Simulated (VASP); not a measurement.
# AlSi8O16 (a cell with a defect) in VASP: single point with PBE

Aim: the single point of AlSi8O16 (a cell with a defect) with PBE.

All numbers are computed with VASP 6.6.1; they aren't measurements. Logs are shortened: lines on timing, memory, paths and dates and some standing lists are left out, and cuts for length are marked.

### 1 The cell of the first run

The cell holds a defect, 25 atoms: a = 8.726 Å, b = 8.726 Å, c = 7.186 Å, α = 65.69°, β = 65.69°, γ = 48.63°.

### 2 Single point, PBE

Input file INCAR:

```
SYSTEM = AlSi8O16
PREC     = Accurate       ! precision mode
ENCUT    = 520            ! plane-wave cutoff, eV
EDIFF    = 1E-6           ! SCF threshold, eV
ISMEAR   = 0              ! smearing method
SIGMA    = 0.01           ! smearing width, eV
LREAL    = .FALSE.        ! projectors in reciprocal space
LASPH    = .TRUE.         ! aspherical terms in the spheres
NELM     = 120            ! most SCF steps
ALGO     = Normal         ! electronic algorithm
ISIF     = 2              ! what is computed and relaxed
LWAVE    = .FALSE.        ! write WAVECAR
LCHARG   = .FALSE.        ! write CHGCAR
GGA      = PE             ! functional
NBANDS   = 84             ! bands
NELECT   = 128.0        
GGA_COMPAT= .FALSE.
```

Input file KPOINTS:

```
Automatic mesh
0
Gamma
  1 1 1
  0.25 0.25 0.25
```

Input file POSCAR:

```
AlSi8O16
1.0
    0.0000000000      5.0813926894      7.0944098913
    5.0813926894      0.0000000000      7.0944098913
    5.0813926894      5.0813926894      0.0000000000
Si O Al
8 16 1
Direct
    0.2395424658      0.2645640089      0.4600350104
    0.7142179493      0.7679299621      0.9633666056
    0.0786384806      0.6731211974      0.1115875668
    0.5721307704      0.1634267661      0.6337633437
    0.4319352705      0.8378528320      0.3877365311
    0.9091843656      0.3471344341      0.8890732157
    0.0113032470     -0.0027561702      0.2919292705
    0.5217593769      0.5013279011      0.7747132357
    0.0816625478      0.2501414420      0.6823670130
    0.5874982475      0.7293224250      0.1901466000
    0.5344765043      0.3396518417      0.7051459744
    1.0325479904      0.8392324250      0.2074562229
    0.4189457701      0.2663402523      0.4822496052
    0.8948787328      0.7982510974      0.9632581549
    0.2036423483      0.8608780088      0.4358353568
    0.6881112485      0.3870033289      0.9159738096
   -0.0128641444      0.1930108241      0.1142993542
    0.5330677586      0.6801037911      0.5896903449
    0.3570412386      0.0681997903      0.3563169755
    0.8699679628      0.5665509644      0.8583145217
    0.2515157727      0.6574213642      0.8772930216
    0.8436011795      0.0217178560      0.5316167225
    0.1153714747      0.4700446294      0.2790990099
    0.5619050490      0.9850148974      0.8216611559
    0.0514618727     -0.1663866602      0.7012952722
```

Potentials or basis: VASP PAW PBE potentials, release 64 (Si, O, Al).

Run with:

```
$ cat potpaw_PBE.64/Si/POTCAR potpaw_PBE.64/O/POTCAR potpaw_PBE.64/Al/POTCAR > POTCAR
$ mpirun -np 1 vasp_std > vasp.out
```

OUTCAR:

```text
SYSTEM = AlSi8O16
   PREC = Accurate
   ENCUT = 520
   EDIFF = 1E-6
   ISMEAR = 0
   LREAL = .FALSE.
   LASPH = .TRUE.
   NELM = 120
   ISIF = 2
   GGA = PE
   NELECT = 128.0

 ion  position               nearest neighbor table
   1  0.240  0.265  0.460-  19 1.63  13 1.65   9 1.65  23 1.66   4 3.07   5 3.09   3 3.14
   2  0.714  0.768  0.963-  10 1.60  24 1.61  20 1.61  14 1.76   4 3.01   5 3.02   6 3.04  25 3.05

   3  0.079  0.673  0.112-  23 1.58  12 1.60  21 1.72  14 1.74  25 2.73   1 3.14
   4  0.572  0.163  0.634-  11 1.61  13 1.61  24 1.62  22 1.77   2 3.01   1 3.07
   5  0.432  0.838  0.388-  19 1.59  10 1.61  18 1.61  15 1.76   8 3.00   2 3.02   1 3.09  25 3.17

   6  0.909  0.347  0.889-  20 1.64   9 1.64  16 1.66  17 1.67   2 3.04   8 3.05   7 3.12
   7  0.011  0.997  0.292-  17 1.59  12 1.60  22 1.72  15 1.75  25 2.75   6 3.12
   8  0.522  0.501  0.775-  11 1.61  16 1.61  18 1.61  21 1.76   5 3.00   6 3.05  25 3.21
   9  0.082  0.250  0.682-   6 1.64   1 1.65
  10  0.587  0.729  0.190-   2 1.60   5 1.61
  11  0.534  0.340  0.705-   4 1.61   8 1.61
  12  0.033  0.839  0.207-   3 1.60   7 1.60
  13  0.419  0.266  0.482-   4 1.61   1 1.65
  14  0.895  0.798  0.963-   3 1.74   2 1.76  25 1.86
  15  0.204  0.861  0.436-   7 1.75   5 1.76  25 1.85
  16  0.688  0.387  0.916-   8 1.61   6 1.66
  17  0.987  0.193  0.114-   7 1.59   6 1.67
  18  0.533  0.680  0.590-   5 1.61   8 1.61
  19  0.357  0.068  0.356-   5 1.59   1 1.63
  20  0.870  0.567  0.858-   2 1.61   6 1.64
  21  0.252  0.657  0.877-   3 1.72   8 1.76  25 1.92
  22  0.844  0.022  0.532-   7 1.72   4 1.77  25 1.93
  23  0.115  0.470  0.279-   3 1.58   1 1.66
  24  0.562  0.985  0.822-   2 1.61   4 1.62
  25  0.051  0.834  0.701-  15 1.85  14 1.86  21 1.92  22 1.93   3 2.73   7 2.75   2 3.05   5 3.17
                             8 3.21

  LATTYP: Found a body centered tetragonal cell.
 ALAT       =     7.1861744571
 C/A-ratio  =     1.9744608021

  Lattice vectors:

 A1 = (  -5.0813926894,   0.0000000000,   7.0944098913)
 A2 = (   5.0813926894,   0.0000000000,   7.0944098913)
 A3 = (   0.0000000000,   5.0813926894,  -7.0944098913)

Analysis of symmetry for initial positions (statically):
=====================================================================
 Subroutine PRICEL returns:
 Original cell was already a primitive cell.

 Routine SETGRP: Setting up the symmetry group for a
 body centered tetragonal supercell.

 Subroutine GETGRP returns: Found  1 space group operations
 (whereof  1 operations were pure point group operations)
 out of a pool of 16 trial point group operations.

The static configuration has the point symmetry C_1 .

Analysis of symmetry for dynamics (positions and initial velocities):
=====================================================================
 Subroutine PRICEL returns:
 Original cell was already a primitive cell.

 Routine SETGRP: Setting up the symmetry group for a
 body centered tetragonal supercell.

 Subroutine GETGRP returns: Found  1 space group operations
 (whereof  1 operations were pure point group operations)
 out of a pool of 16 trial point group operations.

The dynamic configuration has the point symmetry C_1 .

 Subroutine INISYM returns: Found  1 space group operations
 (whereof  1 operations are pure point group operations),
 and found     1 'primitive' translations

----------------------------------------------------------------------------------------

                                     Primitive cell

  volume of cell :     366.3632

  direct lattice vectors                    reciprocal lattice vectors
     0.000000000  5.081392689  7.094409891    -0.098398221  0.098398221  0.070478025
     5.081392689  0.000000000  7.094409891     0.098398221 -0.098398221  0.070478025
     5.081392689  5.081392689  0.000000000     0.098398221  0.098398221 -0.070478025

  length of vectors
     8.726465686  8.726465686  7.186174457     0.155985806  0.155985806  0.155985806

  position of ions in fractional coordinates (direct lattice)
     0.239542466  0.264564009  0.460035010
     0.714217949  0.767929962  0.963366606
     0.078638481  0.673121197  0.111587567
     0.572130770  0.163426766  0.633763344
     0.431935270  0.837852832  0.387736531
     0.909184366  0.347134434  0.889073216
[... 17 lines left out ...]
     0.561905049  0.985014897  0.821661156
     0.051461873  0.833613340  0.701295272

  ion indices of the primitive-cell ions
   primitive index   ion index
                 1           1
                 2           2
                 3           3
                 4           4
                 5           5
                 6           6
[... 17 lines left out ...]
                24          24
                25          25

----------------------------------------------------------------------------------------

 KPOINTS: Automatic mesh

Automatic generation of k-mesh.
 Grid dimensions read from file:
 generate k-points for:    1    1    1

 Generating k-lattice:

  Cartesian coordinates                     Fractional coordinates (reciprocal lattice)
    -0.098398221  0.098398221  0.070478025     1.000000000  0.000000000  0.000000000
     0.098398221 -0.098398221  0.070478025     0.000000000  1.000000000  0.000000000
     0.098398221  0.098398221 -0.070478025    -0.000000000 -0.000000000  1.000000000

  Length of vectors
     0.155985806  0.155985806  0.155985806

  Shift w.r.t. Gamma in fractional coordinates (k-lattice)
     0.250000000  0.250000000  0.250000000

 Subroutine IBZKPT returns following result:
 ===========================================

 Found      4 irreducible k-points:

 Following reciprocal coordinates:
            Coordinates               Weight
  0.250000  0.250000  0.250000      2.000000
  0.250000  0.000000  0.000000      2.000000
  0.000000  0.000000 -0.250000      2.000000
  0.000000  0.250000  0.000000      2.000000
   k-points           NKPTS =      4   k-points in BZ     NKDIM =      4   number of bands    NBANDS=     84
   number of dos      NEDOS =    301   number of ions     NIONS =     25
   total plane-waves  NPLWV = 264600
   dimension x,y,z NGX =    70 NGY =   70 NGZ =   54
   dimension x,y,z NGXF=   140 NGYF=  140 NGZF=  108
   ions per type =               8  16   1
   NGX,Y,Z   is equivalent  to a cutoff of  13.34, 13.34, 12.49 a.u.
   NGXF,Y,Z  is equivalent  to a cutoff of  26.67, 26.67, 24.98 a.u.
 SYSTEM =  AlSi8O16
   PREC   = accura    normal or accurate (medium, high low for compatibility)
   ISTART =      0    job   : 0-new  1-cont  2-samecut
   ICHARG =      2    charge: 1-file 2-atom 10-const
   ISPIN  =      1    spin polarized calculation?
   LNONCOLLINEAR =      F non collinear calculations
   LSORBIT =      F    spin-orbit coupling
   LASPH  =      T    aspherical Exc in radial PAW
   ENCUT  =  520.0 eV  38.22 Ry    6.18 a.u.  16.23 16.23 13.36*2*pi/ulx,y,z
   NELM   =    120;   NELMIN=  2; NELMDL= -5     # of ELM steps
   EDIFF  = 0.1E-05   stopping-criterion for ELM
   LREAL  =      F    real-space projection
   EDIFFG = 0.1E-04   stopping-criterion for IOM
   NSW    =      0    number of steps for IOM
   IBRION =     -1    ionic relax: 0-MD 1-quasi-New 2-CG
   NFREE  =      0    steps in history (QN), initial steepest desc. (CG)
   ISIF   =      2    stress and relaxation
   ISYM   =      2    0-nonsym 1-usesym 2-fastsym
   POTIM  = 0.5000    time-step for ionic-motion
   TEBEG  =    0.0;   TEEND  =   0.0 temperature during run
   PSTRESS=    0.0 pullay stress
   NELECT =     128.0000    total number of electrons
   NUPDOWN=      -1.0000    fix difference up-down
   EMIN   =  10.00;   EMAX   =-10.00  energy-range for DOS
   EFERMI =   0.00;   METHOD = LEGACY
   ISMEAR =     0;   SIGMA  =   0.01  broadening in eV -4-tet -1-fermi 0-gaus
   EFERMI_NEDOS =   21; number of points for ismear=-14 and -15
   IALGO  =     38    algorithm
   IMIX   =      4    mixing-type and parameters
     AMIX     =   0.40;   BMIX     =  1.00
     AMIX_MAG =   1.60;   BMIX_MAG =  1.00
  volume/ion in A,a.u.               =      14.65        98.89
  Fermi-wavevector in a.u.,A,eV,Ry     =   1.153031  2.178912 18.088672  1.329480
  Thomas-Fermi vector in A             =   2.289678
   LORBIT       =      0    0 simple, 1 ext, 2 COOP (PROOUT), +10 PAW based schemes
   GGA     = PE    functional components
   LHFCALC =     F    Hartree Fock is set to
   AEXX    =    0.0000 exact exchange contribution
   IVDW    =     0    specifies the selected vdW correction
   LEPSILON=     F    determine dielectric tensor
   LRPA    =     F    only Hartree local field effects (RPA)
 non-spin polarized calculation
 Gauss-broadening in eV      SIGMA  =   0.01
  energy-cutoff  :      520.00
  volume of cell :      366.36
 maximum number of plane-waves:      9873
 NGX is ok and might be reduce to    70

 number of electron     128.0000001 magnetization

 Free energy of the ion-electron system (eV)
  ---------------------------------------------------
  ext. energy  EPLUGINS =         0.00000000
  ---------------------------------------------------
  free energy    TOTEN  =      -201.36797985 eV

  energy without entropy =     -201.36797985  energy(sigma->0) =     -201.36797985

 E-fermi :   0.2322     XC(G=0):  -8.2167

 val. band max:        0.1732813410   @ k =   0.2500   0.0000   0.0000
 cond. band min:       4.4148756351   @ k =   0.0000   0.2500   0.0000
 fundamental gap:      4.2415942941
 Fermi energy:         0.2322376083

 k-point     1 :       0.2500    0.2500    0.2500
  band No.  band energies     occupation
      1     -19.7429      2.00000
      2     -19.3748      2.00000
      3     -18.6345      2.00000
      4     -18.4556      2.00000
      5     -18.2708      2.00000
      6     -18.1590      2.00000
[... 68 lines left out ...]
     75       9.1061      0.00000
     76       9.3215      0.00000

 k-point     2 :       0.2500    0.0000    0.0000
  band No.  band energies     occupation
      1     -19.7543      2.00000
      2     -19.3337      2.00000
      3     -18.7866      2.00000
      4     -18.3521      2.00000
      5     -18.2458      2.00000
      6     -18.0897      2.00000
[... 68 lines left out ...]
     75       9.1521      0.00000
     76       9.2738      0.00000

 k-point     3 :       0.0000    0.0000   -0.2500
  band No.  band energies     occupation
      1     -19.7343      2.00000
      2     -19.3842      2.00000
      3     -18.6894      2.00000
      4     -18.3895      2.00000
      5     -18.2864      2.00000
      6     -18.1322      2.00000
[... 68 lines left out ...]
     75       9.0978      0.00000
     76       9.1648      0.00000

 k-point     4 :       0.0000    0.2500    0.0000
  band No.  band energies     occupation
      1     -19.7642      2.00000
      2     -19.3272      2.00000
      3     -18.6901      2.00000
      4     -18.4577      2.00000
      5     -18.2503      2.00000
      6     -18.1631      2.00000
[... 68 lines left out ...]
     75       9.1122      0.00000
     76       9.2826      0.00000
 [bands above 76 left out]

------------------------ aborting loop because EDIFF is reached ----------------------------------------

  FORCE on cell =-STRESS in cart. coord.  units (eV):
  Direction    XX          YY          ZZ          XY          YZ          ZX
  --------------------------------------------------------------------------------------
  -------------------------------------------------------------------------------------
  Total      -22.5648983    -34.1979446    -26.3704740     -0.5399564     -0.8054687      3.1274501
  in kB      -98.6806891   -149.5542630   -115.3232120     -2.3613345     -3.5224712     13.6769474
  external PRESSURE =    -121.1860547 kB  Pullay stress =       0.0000000 kB

 VOLUME and BASIS-vectors are now :
 -----------------------------------------------------------------------------
  energy-cutoff  :      520.00
  volume of cell :      366.36
      direct lattice vectors                 reciprocal lattice vectors
     0.000000000  5.081392689  7.094409891    -0.098398221  0.098398221  0.070478025
     5.081392689  0.000000000  7.094409891     0.098398221 -0.098398221  0.070478025
     5.081392689  5.081392689  0.000000000     0.098398221  0.098398221 -0.070478025

 POSITION                                       TOTAL-FORCE (eV/Angst)
 -----------------------------------------------------------------------------------
      3.68197      3.55483      3.57634        -0.010858     -0.039543      0.003582
      8.79740      8.52447     10.51496        -0.006155      0.015072      0.022621
      3.98741      0.96661      5.33329         0.036309     -0.017618      0.013221
      4.05084      6.12762      5.21835         0.006862     -0.013810      0.039177
      6.22770      4.16507      9.00840        -0.007085     -0.001821     -0.008247
      6.28166      9.13765      8.91284        -0.010198      0.039263     -0.008265
[... 17 lines left out ...]
      9.18043      7.03044     10.97448        -0.000171      0.013568      0.000170
      7.79947      3.82505      6.27909        -0.003991     -0.001254     -0.000829
 -----------------------------------------------------------------------------------
    total drift:                               -0.000213      0.000468     -0.000429

  FREE ENERGIE OF THE ION-ELECTRON SYSTEM (eV)
  ---------------------------------------------------
  free  energy   TOTEN  =      -201.3679798540 eV

  energy  without entropy=     -201.3679798540  energy(sigma->0) =     -201.36797985
```

It took 4.6 min on 1 thread of Intel Xeon (Emerald Rapids), shared host; peak memory 0.6 GiB.

What came out:

| Property | Result |
| --- | --- |
| Free energy | -201.3680 eV |
| Largest force | 0.049 eV/Å |

Forces on the atoms (eV/Å):
```
Si  -0.011 -0.040  0.004
Si  -0.006  0.015  0.023
Si   0.036 -0.018  0.013
Si   0.007 -0.014  0.039
Si  -0.007 -0.002 -0.008
Si  -0.010  0.039 -0.008
Si  -0.025  0.013 -0.022
Si   0.012 -0.001 -0.027
O   -0.005 -0.007  0.014
O    0.012 -0.012  0.007
O    0.008 -0.005  0.001
O   -0.004  0.004  0.003
O    0.002 -0.015 -0.014
O    0.001  0.005 -0.023
O    0.002  0.015  0.011
O    0.008  0.015  0.007
O   -0.006 -0.041  0.019
O    0.002 -0.010 -0.013
O    0.004 -0.004  0.000
O   -0.009 -0.001  0.009
O   -0.024  0.019  0.011
O    0.018 -0.011 -0.021
O    0.000  0.043 -0.025
O    0.000  0.014  0.000
Al  -0.004 -0.001 -0.001
```

Caveat: the cell carries a net charge on a neutralising background, which shifts energy and pressure; the cell is charged against a uniform background, so pressure and absolute levels hang on convention.
